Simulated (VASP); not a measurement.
Crystal: W.

```
W
1.0
     0.00000    1.99582    1.99582
     1.99582    0.00000    1.99582
     1.99582    1.99582    0.00000
W
1
Direct
  0.00000 0.00000 0.00000
```

This isn't the form of W at room conditions, which is bcc.

- Program: VASP 6.6.1
- Task: relaxation of cell and atoms
- Functional: PBE
- Potentials or basis: VASP PAW PBE potentials, release 64 (W_sv)
- Cutoff: 500 eV
- k mesh: 8 × 8 × 8
- Occupations: gaussian, width 0.1 eV
- Spin: no spin polarisation

At the start: pressure 11.5 GPa; volume 15.90 Å³/atom.

**Question.** How do energy, volume and symmetry change on relaxing?

**Answer.** Over 4 steps the energy falls by 21.0 meV/atom and the volume is 16.50 Å³/atom (+3.8 %); space group Fm-3m (No. 225, to 0.1 Å) before and after.

The path:
| step | energy change (eV) | largest force (eV/Å) | pressure (GPa) | volume (Å³) |
| --- | --- | --- | --- | --- |
| 1 | 0.0000 | 0.0000 | 11.49 | 15.90 |
| 2 | 0.1884 | 0.0000 | -27.72 | 18.67 |
| 3 | -0.0210 | 0.0000 | -0.48 | 16.53 |
| 4 | -0.0210 | 0.0000 | -0.01 | 16.50 |

Final structure:
```yaml
crystal:
  lattice:
    - [0.00000, 2.02076, 2.02076]
    - [2.02076, 0.00000, 2.02076]
    - [2.02076, 2.02076, 0.00000]
  atoms:
    - { symbol: W, position: [0.00000, 0.00000, 0.00000] }
```

Run time: the PBE cell relaxation behind this took 16 s of wall time on one MPI rank of Intel Xeon 8481C. The command was `mpirun -np 1 vasp_std > vasp.out`. The host was shared with other jobs, which can slow a run.
